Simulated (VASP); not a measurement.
Crystal: LiTmH4.

```
Li Tm H
1.0
     3.49256    0.01761   -0.02200
     0.02918    5.72605   -0.04742
    -0.03883   -0.05053    6.03001
Li Tm H
2 2 8
Direct
  0.97194 0.53379 0.06886
  0.53649 0.47563 0.60629
  0.02878 0.94576 0.70664
  0.43463 0.08558 0.17343
  0.47308 0.19948 0.69381
  0.98517 0.11838 0.42089
  0.48331 0.83514 0.55748
  0.05736 0.79877 0.20220
  0.54764 0.84326 0.88598
  0.54385 0.44158 0.23652
  0.92250 0.58035 0.73083
  0.01525 0.14226 0.02711
```

```yaml
Program: VASP 6.6.1
Task: relaxation of cell and atoms
Functional: PBE
Potentials_or_basis: VASP PAW PBE potentials, release 64 (Li_sv, Tm_3, H), 4f in core
Cutoff: 750 eV
k_mesh: 4 × 4 × 2
Occupations: gaussian, width 0.1 eV
Spin: no spin polarisation
```

At the start: pressure 3.3 GPa; volume 10.05 Å³/atom.

How do energy, volume and symmetry change on relaxing?

Over 24 steps the energy falls by 176.7 meV/atom and the volume is 9.91 Å³/atom (-1.3 %); space group P1 (No. 1, to 0.1 Å) before, Pmn2_1 (No. 31, to 0.1 Å).

Step by step:
```
step  energy change (eV)  largest force (eV/Å)  pressure (GPa)  volume (Å³)
   1              0.0000                5.9112            3.29       120.58
   2             -1.3996                1.3434           -2.00       124.19
   3             -1.4400                1.1986           -2.31       124.71
   4             -1.4572                1.1766           -2.69       125.74
   5             -1.4602                1.1503           -2.60       125.45
   6             -1.7271                0.6062           -1.67       122.59
   7             -1.8822                0.9414            0.51       118.32
   8             -2.0061                0.4926            0.56       117.83
   9             -2.0514                0.3998            0.88       117.28
  10             -2.0850                0.1938            0.00       118.68
  11             -2.0854                0.2439           -0.10       118.86
  12             -2.1021                0.1147           -0.29       119.17
  13             -2.1053                0.1574           -0.41       119.38
  14             -2.1117                0.0597            0.02       118.63
  15             -2.1124                0.0709            0.22       118.30
  16             -2.1157                0.0591            0.13       118.47
  17             -2.1168                0.0536            0.06       118.63
  18             -2.1185                0.0352           -0.05       118.87
  19             -2.1187                0.0660           -0.11       119.03
  20             -2.1198                0.0291            0.00       118.94
  21             -2.1198                0.0314           -0.01       118.92
  22             -2.1202                0.0307            0.06       118.87
  23             -2.1202                0.0409            0.05       118.86
  24             -2.1205                0.0201            0.02       118.96
```

Final structure:
```cif
data_structure
_symmetry_space_group_name_H-M 'P 1'
_symmetry_Int_Tables_number 1
_cell_length_a 3.4469
_cell_length_b 5.6983
_cell_length_c 6.0566
_cell_angle_alpha 90.066
_cell_angle_beta 90.009
_cell_angle_gamma 89.948
_cell_volume 118.96
loop_
_atom_site_label
_atom_site_type_symbol
_atom_site_fract_x
_atom_site_fract_y
_atom_site_fract_z
_atom_site_occupancy
Li1 Li 0.99982 0.50514 0.07279 1
Li2 Li 0.50065 0.49473 0.57210 1
Tm1 Tm 0.99997 0.96127 0.72305 1
Tm2 Tm 0.49998 0.03864 0.22351 1
H1 H 0.49951 0.19207 0.68887 1
H2 H 0.99987 0.13370 0.41574 1
H3 H 0.50070 0.83669 0.52432 1
H4 H 0.00038 0.80768 0.18920 1
H5 H 0.50025 0.86709 0.91552 1
H6 H 0.49949 0.41433 0.23058 1
H7 H 0.00017 0.58562 0.72997 1
H8 H 0.99920 0.16304 0.02439 1
```

Caveat: the k points lie up to 0.52 Å⁻¹ apart in the final cell.

The PBE cell relaxation behind this (12 atoms in its input) needed 12 min of wall time on one MPI rank of Intel Xeon 6975P-C (Granite Rapids). The command was `mpirun -np 1 vasp_std > vasp.out`. The host was shared, so the time is rough.
